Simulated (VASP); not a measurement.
Input of a VASP 6.6.1 run:

INCAR

```
PREC = Accurate ; ENCUT = 520
EDIFF = 1E-6 ; ISMEAR = 0
SIGMA = 0.05 ; LREAL = False
LASPH = True ; NELM = 100
ALGO = Normal ; ISIF = 2
LWAVE = False ; LCHARG = True
GGA = PE ; LELF = True
LVHAR = True ; NBANDS = 36
```

File KPOINTS:

```
Automatic mesh
0
Gamma
  8 8 8
```

The input POSCAR:

```
CoSi
1.0
    4.3709107862      0.0000000000      0.0000000000
    0.0000000000      4.3709107862      0.0000000000
    0.0000000000      0.0000000000      4.3709107862
Co Si
4 4
Direct
    0.1463860226      0.1463860226      0.1463860226
    0.3536139774      0.8536139774      0.6463860226
    0.6463860226      0.3536139774      0.8536139774
    0.8536139774      0.6463860226      0.3536139774
    0.8436851605      0.8436851605      0.8436851605
    0.6563148395      0.1563148395      0.3436851605
    0.3436851605      0.6563148395      0.1563148395
    0.1563148395      0.3436851605      0.6563148395
```

Potentials or basis: VASP PAW PBE potentials, release 64 (Co, Si).

Run with:

```bash
$ cat potpaw_PBE.64/Co/POTCAR potpaw_PBE.64/Si/POTCAR > POTCAR
$ mpirun -np 1 vasp_std > vasp.out
```

Task: What does it give for the largest force?

Result: 0.004 eV/Å.

Task: Predict the band gap on the k mesh.

Result: Zero (bands 26 and 27 overlap by 0.23 eV).

Forces on the atoms (eV/Å):
```
Co   0.000  0.000  0.000
Co   0.000  0.000  0.000
Co   0.000  0.000  0.000
Co   0.000  0.000  0.000
Si   0.002  0.002  0.002
Si  -0.002 -0.002  0.002
Si   0.002 -0.002 -0.002
Si  -0.002  0.002 -0.002
```

Caveat: the run has no spin polarisation. Spin polarisation is off, so any magnetic state and its effect on volume and gap are missing.

The PBE single point behind this (8 atoms in its input) needed 3.7 min of wall time on one MPI rank of Intel Xeon 8259CL. The host was shared, so the time is rough.
